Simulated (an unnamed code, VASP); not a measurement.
**Two plane-wave programs on Si7Ge**

```
Si Ge
1.0
     5.46540    0.00000    0.00000
     0.00000    5.46540    0.00000
     0.00000    0.00000    5.46540
Si Ge
7 1
Direct
  0.25262 0.25262 0.25262
  0.00000 0.50000 0.50000
  0.50000 0.50000 0.00000
  0.50000 0.00000 0.50000
  0.74738 0.25262 0.74738
  0.74738 0.74738 0.25262
  0.25262 0.74738 0.74738
  0.95246 0.95246 0.95246
```

Alike in both runs: task single point; functional PBEsol; k mesh 6 × 6 × 6; occupations gaussian, width 0.03 eV; no spin polarisation.

```csv
,VASP,unnamed code
version,VASP 6.6.1,unnamed code
potentials or method,"VASP PAW PBE potentials, release 64 (Si, Ge_d)","scalar-relativistic, plane waves, PAW"
plane-wave cutoff (eV),520,420
valence electrons in the cell,42,42
```

```csv
,VASP,unnamed code,unnamed code less VASP
gap on the k mesh at the Fermi level (eV),0.05,0.05,+0.004
least direct gap on the mesh (eV),0.41,0.41,+0.002
pressure (GPa),0.7,0.6,-0.06
"traceless stress, the component that is largest in VASP (GPa)",-1.52,-1.53,-0.012
rms of the force components (eV/Å),0.735,0.738,+0.0024
```

VASP's potentials were made for PBE, not for PBEsol. Atom by atom the forces differ by 0.005 eV/Å (rms over components).

Time and hardware:

|  | VASP | unnamed code |
| --- | --- | --- |
| wall time | not given | 9.6 s |
| run on | 1 core | 2 threads |
| processor | Intel Xeon 6975P-C (Granite Rapids) | Arm Neoverse V1 |
| launch command | `mpirun -np 1 vasp_std > vasp.out` | `dft run input.yaml --threads 2 --pin off --max-ram 5120MiB --backend cpu --events-out ev --progress --plain --runs-dir out` |

Each run was timed once on a host shared with other jobs, which can slow it. A run may also have computed things that aren't shown. The unnamed code was a development build.
